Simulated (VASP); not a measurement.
## Sb: single point with PBEsol

Sb, a sheet with vacuum:

```xyz
2
Lattice="4.0800 0.0000 0.0000 -2.0400 3.5334 0.0000 0.0000 0.0000 15.6500" Properties=species:S:1:pos:R:3 pbc="T T T"
Sb    0.0000    2.3556    7.0000
Sb    2.0400    1.1778    8.6500
```

```json
{"Program": "VASP 6.6.1", "Task": "single point", "Functional": "PBEsol", "Potentials or basis": "VASP PAW PBE potentials, release 64 (Sb)", "Cutoff": "400 eV", "k mesh": "12 × 12 × 1", "Occupations": "gaussian, width 0.03 eV", "Spin": "no spin polarisation", "Dipole correction": "yes", "Further INCAR settings": "ALGO = Normal; EDIFF = 1e-06; NBANDS = 12; NELMDL = -8"}
```

| Item | Value |
| --- | --- |
| Largest force | 0.160 eV/Å |
| Band gap on the k mesh | 1.17 eV (least direct gap 1.58 eV) |

Forces in eV/Å, atoms in the order of the input:
```
Sb   0.000  0.000  0.160
Sb   0.000  0.000 -0.160
```

Levels at points of the mesh, in eV from the valence-band top:
| k point | band 1 | band 2 | band 3 | band 4 | band 5 | band 6 | band 7 | band 8 | band 9 | band 10 |
| --- | --- | --- | --- | --- | --- | --- | --- | --- | --- | --- |
| (0.00, 0.00, 0.00) | -11.47 | -6.43 | -0.73 | 0.00 | 0.00 | 1.58 | 2.78 | 2.78 | 4.43 | 4.47 |
| (0.50, 0.00, 0.00) | -9.49 | -7.89 | -3.08 | -1.61 | -1.58 | 1.54 | 2.33 | 3.52 | 4.98 | 6.84 |

Run time: 44 s on 1 thread of Intel Xeon 8481C, on a shared host, peak memory 0.26 GiB.

Caveat: the PAW data sets were made with another functional, which shifts forces and pressure a little; spin-orbit coupling is left out, which moves the levels of the heavy elements.
